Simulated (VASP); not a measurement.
Runs of VASP 6.6.1 on Zr3Si. The structure is that of space group Pm-3m (No. 221), or close to it. The cells are those of the table. 

```csv
task,spin,cell,k mesh,cutoff (eV),gap on the mesh (eV),pressure (GPa)
single point,off,"a = 4.306 Å, 4 atoms",6 × 6 × 6,520,none,0.1
single point,off,"a = 4.308 Å, 4 atoms",12 × 12 × 12,520,none,0.0
single point,"collinear, ferromagnetic start","a = 4.306 Å, 4 atoms",4 × 4 × 4,520,none,(a)
relaxation of cell and atoms,off,"relaxed from a = 4.306 Å, 4 atoms",12 × 12 × 12,600,none,0.0
```

Alike in all rows: level PBE; potentials or basis VASP PAW PBE potentials, release 64 (Zr_sv, Si); smearing gaussian 0.1 eV.

Problem. Fill in the values left out.

Solution. (a) 0.5.

Caveats: some runs use coarse meshes.

A k mesh can miss the band edges, and the runs leave out spin-orbit coupling on Zr.

A gap of «none» marks levels without a gap at the run's occupations.

Wall times with 4 atoms in the input: PBE single point (3 runs), 18 to 87 s each; PBE cell relaxation, 5.7 min. They ran on one MPI rank of Intel Xeon 6975P-C (Granite Rapids). This isn't a like-for-like benchmark. The hosts were shared, so the times are rough.
